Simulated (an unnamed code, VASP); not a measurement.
Two plane-wave programs on Si3O

```
Si O
1.0
     2.76467    1.59618    3.89591
    -2.76467    1.59618    3.89591
     0.00000   -3.19237    3.89591
Si O
6 2
Direct
  0.01988 0.48012 0.75000
  0.75000 0.01988 0.48012
  0.48012 0.75000 0.01988
  0.98012 0.51988 0.25000
  0.25000 0.98012 0.51988
  0.51988 0.25000 0.98012
  0.50000 0.50000 0.50000
  0.00000 0.00000 0.00000
```

Alike in both runs: functional PBE; k mesh 12 × 12 × 12; occupations gaussian, width 0.1 eV; no spin polarisation.

The unnamed code relaxed the structure, and its values are those at the end. VASP's run is a single point on that final structure, the one shown.

```csv
,VASP,unnamed code
version,VASP 6.6.1,unnamed code
potentials or method,"VASP PAW PBE potentials, release 64 (Si, O), cutoff 600 eV","scalar-relativistic, plane waves, PAW"
valence electrons in the cell,36,36
```

|  | VASP | unnamed code | unnamed code less VASP |
| --- | --- | --- | --- |
| gap on the k mesh at the Fermi level (eV) | none | none | - |
| pressure (GPa) | -0.1 | 0.0 | +0.06 |
| rms of the force components (eV/Å) | 0.005 | 0.002 | -0.0025 |

A gap of «none» marks a metal or a gap that the smearing closes. With one functional, cell and mesh, what is left measures potentials, basis and numerics.

Time and hardware:

- unnamed code: 65 s of wall time on 2 threads of an Arm Neoverse V1, started by `dft run input.yaml --threads 2 --pin off --max-ram 7168MiB --backend cpu --events-out ev --progress --plain --runs-dir out`.

Each run was timed once on a host shared with other jobs, which can slow it. The unnamed code's time covers its whole relaxation, of 4 steps. The unnamed code was a development build.
